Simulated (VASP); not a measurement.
# MgN2O in VASP: notebook

MgN2O is run at these levels: PBE+D3(BJ); tasks: single point.

Everything below comes from runs of VASP 6.6.1. Logs are shortened: lines on timing, memory, paths and dates and some standing lists are left out, and cuts for length are marked.

## (1) The cell of the first run

The cell holds a slab with vacuum, 4 atoms: a = 3.295 Å, b = 3.295 Å, c = 18.800 Å, α = 90.00°, β = 90.00°, γ = 120.00°.

## (2) Single point, PBE+D3(BJ)

Contents of INCAR:

```
SYSTEM = MgN2O
PREC = Accurate
ENCUT = 520
EDIFF = 1E-6
ISMEAR = 0
SIGMA = 0.05
LREAL = .False.
LASPH = .True.
NELM = 120
ALGO = Normal
ISIF = 2
LWAVE = .False.
LCHARG = .True.
LDIPOL = .True.
IDIPOL = 3
DIPOL = 0.5 0.5 0.310
GGA = PE
IVDW = 12
LELF = .True.
LVHAR = .True.
LVACPOTAV = .True.
NBANDS = 17
GGA_COMPAT = .False.
NELMDL = -8
```

Contents of KPOINTS:

```
regular mesh
0
Gamma
  9 9 1
  0 0 0
```

Contents of POSCAR:

```
MgN2O
1.0
    3.2945171183      0.0000000000      0.0000000000
   -1.6472585592      2.8531355176      0.0000000000
    0.0000000000      0.0000000000     18.8000000000
Mg O N
1 1 2
Direct
    0.3333333333      0.6666666667      0.2127659574
    0.6666666667      0.3333333333      0.2127659574
    0.3333333333      0.6666666667      0.3776595745
    0.3333333333      0.6666666667      0.4361702128
```

Potentials or basis: VASP PAW PBE potentials, release 64 (Mg, O, N).

On the command line:

```sh
> cat potpaw_PBE.64/Mg/POTCAR potpaw_PBE.64/O/POTCAR potpaw_PBE.64/N/POTCAR > POTCAR
> mpirun -np 1 vasp_std > vasp.out
```

OUTCAR:

```text
SYSTEM = MgN2O
   PREC = Accurate
   ENCUT = 520
   EDIFF = 1E-6
   ISMEAR = 0
   LREAL = .False.
   LASPH = .True.
   NELM = 120
   ISIF = 2
   GGA = PE
   IVDW = 12
   NELMDL = -8
 IVDW          = 12

 ion  position               nearest neighbor table
   1  0.333  0.667  0.213-   2 1.90   2 1.90   2 1.90
   2  0.667  0.333  0.213-   1 1.90   1 1.90   1 1.90
   3  0.333  0.667  0.378-   4 1.10
   4  0.333  0.667  0.436-   3 1.10

  LATTYP: Found a hexagonal cell.
 ALAT       =     3.2945171183
 C/A-ratio  =     5.7064508469

  Lattice vectors:

 A1 = (   3.2945171183,   0.0000000000,   0.0000000000)
 A2 = (  -1.6472585592,   2.8531355176,   0.0000000000)
 A3 = (   0.0000000000,   0.0000000000,  18.8000000000)

Analysis of symmetry for initial positions (statically):
=====================================================================
 Subroutine PRICEL returns:
 Original cell was already a primitive cell.

 Routine SETGRP: Setting up the symmetry group for a
 hexagonal supercell.

 Subroutine GETGRP returns: Found  6 space group operations
 (whereof  6 operations were pure point group operations)
 out of a pool of 24 trial point group operations.

The static configuration has the point symmetry C_3v.

Analysis of symmetry for dynamics (positions and initial velocities):
=====================================================================
 Subroutine PRICEL returns:
 Original cell was already a primitive cell.

 Routine SETGRP: Setting up the symmetry group for a
 hexagonal supercell.

 Subroutine GETGRP returns: Found  6 space group operations
 (whereof  6 operations were pure point group operations)
 out of a pool of 24 trial point group operations.

The dynamic configuration has the point symmetry C_3v.

 Subroutine INISYM returns: Found  6 space group operations
 (whereof  6 operations are pure point group operations),
 and found     1 'primitive' translations

----------------------------------------------------------------------------------------

                                     Primitive cell

  volume of cell :     176.7144

  direct lattice vectors                    reciprocal lattice vectors
     3.294517118  0.000000000  0.000000000     0.303534620  0.175245794  0.000000000
    -1.647258559  2.853135518  0.000000000     0.000000000  0.350491589  0.000000000
     0.000000000  0.000000000 18.800000000     0.000000000  0.000000000  0.053191489

  length of vectors
[... 80 lines left out ...]
   ISYM   =      2    0-nonsym 1-usesym 2-fastsym
   POTIM  = 0.5000    time-step for ionic-motion
   TEBEG  =    0.0;   TEEND  =   0.0 temperature during run
   PSTRESS=    0.0 pullay stress
   NELECT =      18.0000    total number of electrons
   NUPDOWN=      -1.0000    fix difference up-down
   EMIN   =  10.00;   EMAX   =-10.00  energy-range for DOS
   EFERMI =   0.00;   METHOD = LEGACY
   ISMEAR =     0;   SIGMA  =   0.05  broadening in eV -4-tet -1-fermi 0-gaus
   EFERMI_NEDOS =   21; number of points for ismear=-14 and -15
   IALGO  =     38    algorithm
   IMIX   =      4    mixing-type and parameters
     AMIX     =   0.40;   BMIX     =  1.00
     AMIX_MAG =   1.60;   BMIX_MAG =  1.00
  volume/ion in A,a.u.               =      44.18       298.13
  Fermi-wavevector in a.u.,A,eV,Ry     =   0.764554  1.444798  7.953194  0.584543
  Thomas-Fermi vector in A             =   1.864481
   LORBIT       =      0    0 simple, 1 ext, 2 COOP (PROOUT), +10 PAW based schemes
   GGA     = PE    functional components
   LHFCALC =     F    Hartree Fock is set to
   AEXX    =    0.0000 exact exchange contribution
   IVDW    =    12    specifies the selected vdW correction
   LEPSILON=     F    determine dielectric tensor
   LRPA    =     F    only Hartree local field effects (RPA)
 non-spin polarized calculation
 Gauss-broadening in eV      SIGMA  =   0.05
  energy-cutoff  :      520.00
  volume of cell :      176.71
 maximum number of plane-waves:      4788
 NGX is ok and might be reduce to    28
   NGX = 13   NGY = 13   NGZ = 69

 dipolmoment           0.000000      0.000000      0.000005 electrons x Angstroem

 number of electron      18.0000001 magnetization

 dipolmoment           0.000000      0.000000     -0.002411 electrons x Angstroem

 Free energy of the ion-electron system (eV)
  ---------------------------------------------------
  ext. energy  EPLUGINS =         0.00000000
  ---------------------------------------------------
  free energy    TOTEN  =       -27.56073084 eV

  energy without entropy =      -27.56073084  energy(sigma->0) =      -27.56073084

 E-fermi :  -3.4209     XC(G=0):  -3.4338

 val. band max:       -3.6821669808   @ k =   0.3333   0.3333   0.0000
 cond. band min:      -1.5343944988   @ k =   0.4444  -0.0000   0.0000
 fundamental gap:      2.1477724820
 Fermi energy:        -3.4208637350

 k-point     1 :       0.0000    0.0000    0.0000
  band No.  band energies     occupation
      1     -27.2288      2.00000
      2     -19.0081      2.00000
      3     -12.5382      2.00000
      4      -9.7587      2.00000
      5      -9.7587      2.00000
      6      -9.4358      2.00000
[... 217 lines left out ...]
      4     -10.6869      2.00000
      5     -10.6857      2.00000
      6      -8.6798      2.00000
[... 9 lines left out ...]
     16       6.0910      0.00000
     17       7.0375      0.00000

------------------------ aborting loop because EDIFF is reached ----------------------------------------

 Edisp (eV)   -0.33975

 E8    (eV) :    -0.1182

  FORCE on cell =-STRESS in cart. coord.  units (eV):
  Direction    XX          YY          ZZ          XY          YZ          ZX
  --------------------------------------------------------------------------------------
  -------------------------------------------------------------------------------------
  Total       0.33059     0.33059     1.91503    -0.00000     0.00000    -0.00000
  in kB       2.99733     2.99733    17.36257    -0.00000     0.00000    -0.00000
  external pressure =        7.79 kB  Pullay stress =        0.00 kB

 VOLUME and BASIS-vectors are now :
 -----------------------------------------------------------------------------
  energy-cutoff  :      520.00
  volume of cell :      176.71
      direct lattice vectors                 reciprocal lattice vectors
     3.294517118  0.000000000  0.000000000     0.303534620  0.175245794  0.000000000
    -1.647258559  2.853135518  0.000000000     0.000000000  0.350491589  0.000000000
     0.000000000  0.000000000 18.800000000     0.000000000  0.000000000  0.053191489

 POSITION                                       TOTAL-FORCE (eV/Angst)
 -----------------------------------------------------------------------------------
     -0.00000      1.90209      4.00000         0.000000     -0.000000      0.091164
      1.64726      0.95105      4.00000        -0.000000     -0.000000     -0.011633
     -0.00000      1.90209      7.10000        -0.000000      0.000000     -2.147498
     -0.00000      1.90209      8.20000         0.000000     -0.000000      2.067966
 -----------------------------------------------------------------------------------
    total drift:                               -0.000000      0.000000      0.000146

  FREE ENERGIE OF THE ION-ELECTRON SYSTEM (eV)
  ---------------------------------------------------
  free  energy   TOTEN  =       -27.9004827485 eV

  energy  without entropy=      -27.9004827485  energy(sigma->0) =      -27.90048275

 vacuum level on the upper side and lower side of the slab         1.849         1.895
```

OSZICAR:

```text
N       E                     dE             d eps       ncg     rms          rms(c)
DAV:   1     0.130801651529E+03    0.13080E+03   -0.68663E+03   416   0.791E+02
DAV:   2    -0.114611067751E+02   -0.14226E+03   -0.13085E+03   542   0.190E+02
DAV:   3    -0.315490764458E+02   -0.20088E+02   -0.19941E+02   487   0.817E+01
[... 19 lines left out ...]
DAV:  23    -0.275607221720E+02   -0.10558E-04   -0.54916E-07   376   0.362E-03    0.468E-04
DAV:  24    -0.275607270672E+02   -0.48952E-05   -0.83538E-08   358   0.154E-03    0.287E-04
DAV:  25    -0.275607295090E+02   -0.24418E-05   -0.22103E-08   361   0.797E-04    0.189E-04
DAV:  26    -0.275607307649E+02   -0.12559E-05   -0.17972E-08   391   0.628E-04    0.151E-04
DAV:  27    -0.275607308389E+02   -0.74020E-07   -0.36822E-09   448   0.287E-04
   1 F= -.27900483E+02 E0= -.27900483E+02  d E =-.958573E-15
```

stdout:

```text
POSCAR found type information on POSCAR MgO N
 POSCAR found :  3 types and       4 ions
 scaLAPACK will be used
 LDA part: xc-table for (Slater+PW92), standard interpolation
 POSCAR, INCAR and KPOINTS ok, starting setup
 FFT: planning ... GRIDC
 FFT: planning ... GRID_SOFT
 FFT: planning ... GRID
 WAVECAR not read
 entering main loop
 -----------------------------------------------------------------------------
|                                                                             |
|           W    W    AA    RRRRR   N    N  II  N    N   GGGG   !!!           |
|           W    W   A  A   R    R  NN   N  II  NN   N  G    G  !!!           |
|           W    W  A    A  R    R  N N  N  II  N N  N  G       !!!           |
|           W WW W  AAAAAA  RRRRR   N  N N  II  N  N N  G  GGG   !            |
|           WW  WW  A    A  R   R   N   NN  II  N   NN  G    G                |
|           W    W  A    A  R    R  N    N  II  N    N   GGGG   !!!           |
|                                                                             |
|     Did not find any points to average over, which means that no vacuum     |
|     field-free region was found. Please increase the size of  your cell     |
|     in the dimension of the dipole correction to obtain accurate            |
|     workfunction values.                                                    |
|                                                                             |
 -----------------------------------------------------------------------------
```

Run time: 75 s. Hardware: 1 thread of Intel Xeon 8481C, shared host; peak memory 0.34 GiB.

What came out:

```yaml
Free_energy: -27.9005 eV
Largest_force: 2.147 eV/Å
Band_gap_on_the_k_mesh: 2.15 eV (least direct gap 2.25 eV)
Dispersion_energy_per_atom: -0.085 eV
```

Forces in eV/Å, atoms in the order of the input:
```
Mg   0.000  0.000  0.091
O    0.000  0.000 -0.012
N    0.000  0.000 -2.147
N    0.000  0.000  2.068
```

Caveat: the standard files for N, O and F lose accuracy on very short bonds.

## (3) Single point, PBE+D3(BJ)

INCAR, as its differences from that of step 2:

```diff
@@ -12,3 +12,3 @@
 LWAVE = .False.
-LCHARG = .True.
+LCHARG = .False.
 LDIPOL = .True.
@@ -18,5 +18,2 @@
 IVDW = 12
-LELF = .True.
-LVHAR = .True.
-LVACPOTAV = .True.
 NBANDS = 17
```

Contents of KPOINTS:

```
Automatic mesh
0
Gamma
  9 9 1
  0 0 0
```

POSCAR, as its differences from that of step 2:

```diff
@@ -10,3 +10,3 @@
     0.6666666667      0.3333333333      0.2127659574
-    0.3333333333      0.6666666667      0.3776595745
-    0.3333333333      0.6666666667      0.4361702128
+    0.6666666667      1.3333333333      0.3776595745
+    0.6666666667      1.3333333333      0.4361702128
```

Potentials or basis: VASP PAW PBE potentials, release 64 (Mg, O, N).

On the command line:

```sh
> cat potpaw_PBE.64/Mg/POTCAR potpaw_PBE.64/O/POTCAR potpaw_PBE.64/N/POTCAR > POTCAR
> mpirun -np 1 vasp_std > vasp.out
```

OUTCAR:

```text
SYSTEM = MgN2O
   PREC = Accurate
   ENCUT = 520
   EDIFF = 1E-6
   ISMEAR = 0
   LREAL = .False.
   LASPH = .True.
   NELM = 120
   ISIF = 2
   GGA = PE
   IVDW = 12
   NELMDL = -8
 IVDW          = 12

 ion  position               nearest neighbor table
   1  0.333  0.667  0.213-   2 1.90   2 1.90   2 1.90
   2  0.667  0.333  0.213-   1 1.90   1 1.90   1 1.90
   3  0.667  0.333  0.378-   4 1.10
   4  0.667  0.333  0.436-   3 1.10

  LATTYP: Found a hexagonal cell.
 ALAT       =     3.2945171183
 C/A-ratio  =     5.7064508469

  Lattice vectors:

 A1 = (   3.2945171183,   0.0000000000,   0.0000000000)
 A2 = (  -1.6472585592,   2.8531355176,   0.0000000000)
 A3 = (   0.0000000000,   0.0000000000,  18.8000000000)

Analysis of symmetry for initial positions (statically):
=====================================================================
 Subroutine PRICEL returns:
 Original cell was already a primitive cell.

 Routine SETGRP: Setting up the symmetry group for a
 hexagonal supercell.

 Subroutine GETGRP returns: Found  6 space group operations
 (whereof  6 operations were pure point group operations)
 out of a pool of 24 trial point group operations.

The static configuration has the point symmetry C_3v.

Analysis of symmetry for dynamics (positions and initial velocities):
=====================================================================
 Subroutine PRICEL returns:
 Original cell was already a primitive cell.

 Routine SETGRP: Setting up the symmetry group for a
 hexagonal supercell.

 Subroutine GETGRP returns: Found  6 space group operations
 (whereof  6 operations were pure point group operations)
 out of a pool of 24 trial point group operations.

The dynamic configuration has the point symmetry C_3v.

 Subroutine INISYM returns: Found  6 space group operations
 (whereof  6 operations are pure point group operations),
 and found     1 'primitive' translations

----------------------------------------------------------------------------------------

[... 113 lines left out ...]
   LRPA    =     F    only Hartree local field effects (RPA)
 non-spin polarized calculation
 Gauss-broadening in eV      SIGMA  =   0.05
  energy-cutoff  :      520.00
  volume of cell :      176.71
 maximum number of plane-waves:      4788
 NGX is ok and might be reduce to    28
   NGX = 13   NGY = 13   NGZ = 69

 dipolmoment           0.000000      0.000000      0.000005 electrons x Angstroem

 number of electron      18.0000001 magnetization

 dipolmoment           0.000000      0.000000     -0.006623 electrons x Angstroem

 Free energy of the ion-electron system (eV)
  ---------------------------------------------------
  ext. energy  EPLUGINS =         0.00000000
  ---------------------------------------------------
  free energy    TOTEN  =       -27.45763864 eV

  energy without entropy =      -27.45763864  energy(sigma->0) =      -27.45763864

 E-fermi :  -3.2662     XC(G=0):  -3.4305

 val. band max:       -3.5861635856   @ k =   0.3333   0.3333   0.0000
 cond. band min:      -1.5945975246   @ k =   0.4444  -0.0000   0.0000
 fundamental gap:      1.9915660609
 Fermi energy:        -3.2662401808

 k-point     1 :       0.0000    0.0000    0.0000
  band No.  band energies     occupation
      1     -27.2250      2.00000
      2     -18.9775      2.00000
      3     -12.4960      2.00000
      4      -9.7589      2.00000
      5      -9.7589      2.00000
      6      -9.3881      2.00000
[... 217 lines left out ...]
      4     -10.6958      2.00000
      5     -10.6932      2.00000
      6      -8.6102      2.00000
[... 9 lines left out ...]
     16       6.9344      0.00000
     17       7.0886      0.00000

------------------------ aborting loop because EDIFF is reached ----------------------------------------

 vacuum level on the upper side and lower side of the slab       (xc-potential included)        -0.168        -0.035

 Edisp (eV)   -0.34132

 E8    (eV) :    -0.1192

  FORCE on cell =-STRESS in cart. coord.  units (eV):
  Direction    XX          YY          ZZ          XY          YZ          ZX
  --------------------------------------------------------------------------------------
  -------------------------------------------------------------------------------------
  Total       0.21677     0.21677     2.80295    -0.00000     0.00000    -0.00000
  in kB       1.96536     1.96536    25.41287    -0.00000     0.00000    -0.00000
  external pressure =        9.78 kB  Pullay stress =        0.00 kB

 VOLUME and BASIS-vectors are now :
 -----------------------------------------------------------------------------
  energy-cutoff  :      520.00
  volume of cell :      176.71
      direct lattice vectors                 reciprocal lattice vectors
     3.294517118  0.000000000  0.000000000     0.303534620  0.175245794  0.000000000
    -1.647258559  2.853135518  0.000000000     0.000000000  0.350491589  0.000000000
     0.000000000  0.000000000 18.800000000     0.000000000  0.000000000  0.053191489

 POSITION                                       TOTAL-FORCE (eV/Angst)
 -----------------------------------------------------------------------------------
     -0.00000      1.90209      4.00000         0.000000      0.000000     -0.113903
      1.64726      0.95105      4.00000        -0.000000     -0.000000     -0.072917
      1.64726      0.95105      7.10000        -0.000000      0.000000     -1.938031
      1.64726      0.95105      8.20000         0.000000     -0.000000      2.124851
 -----------------------------------------------------------------------------------
    total drift:                               -0.000001      0.000000      0.000114

  FREE ENERGIE OF THE ION-ELECTRON SYSTEM (eV)
  ---------------------------------------------------
  free  energy   TOTEN  =       -27.7989574600 eV

  energy  without entropy=      -27.7989574600  energy(sigma->0) =      -27.79895746

 vacuum level on the upper side and lower side of the slab         1.740         1.871
```

OSZICAR:

```text
N       E                     dE             d eps       ncg     rms          rms(c)
DAV:   1     0.136263114261E+03    0.13626E+03   -0.67760E+03   416   0.791E+02
DAV:   2    -0.130939602337E+02   -0.14936E+03   -0.14070E+03   618   0.190E+02
DAV:   3    -0.315174720338E+02   -0.18424E+02   -0.18325E+02   489   0.797E+01
[... 19 lines left out ...]
DAV:  23    -0.274576321546E+02   -0.12869E-04   -0.10599E-06   408   0.465E-03    0.539E-04
DAV:  24    -0.274576340347E+02   -0.18800E-05   -0.61183E-08   398   0.149E-03    0.631E-04
DAV:  25    -0.274576371443E+02   -0.31096E-05   -0.11838E-07   351   0.173E-03    0.336E-04
DAV:  26    -0.274576382443E+02   -0.11000E-05   -0.14154E-08   367   0.609E-04    0.215E-04
DAV:  27    -0.274576386366E+02   -0.39238E-06   -0.17630E-08   410   0.701E-04
   1 F= -.27798957E+02 E0= -.27798957E+02  d E =-.115546E-20
```

Run time: 75 s. Hardware: 1 thread of Intel Xeon 8481C, shared host; peak memory 0.34 GiB.

What came out:

| Item | Value |
| --- | --- |
| Free energy | -27.7990 eV |
| Largest force | 2.125 eV/Å |
| Band gap on the k mesh | 1.99 eV (least direct gap 2.09 eV) |
| Dispersion energy per atom | -0.085 eV |

Forces on the atoms (eV/Å):
```
Mg   0.000  0.000 -0.114
O    0.000  0.000 -0.073
N    0.000  0.000 -1.938
N    0.000  0.000  2.125
```

Caveat: the standard files for N, O and F lose accuracy on very short bonds.

[end of part 1 of 2]
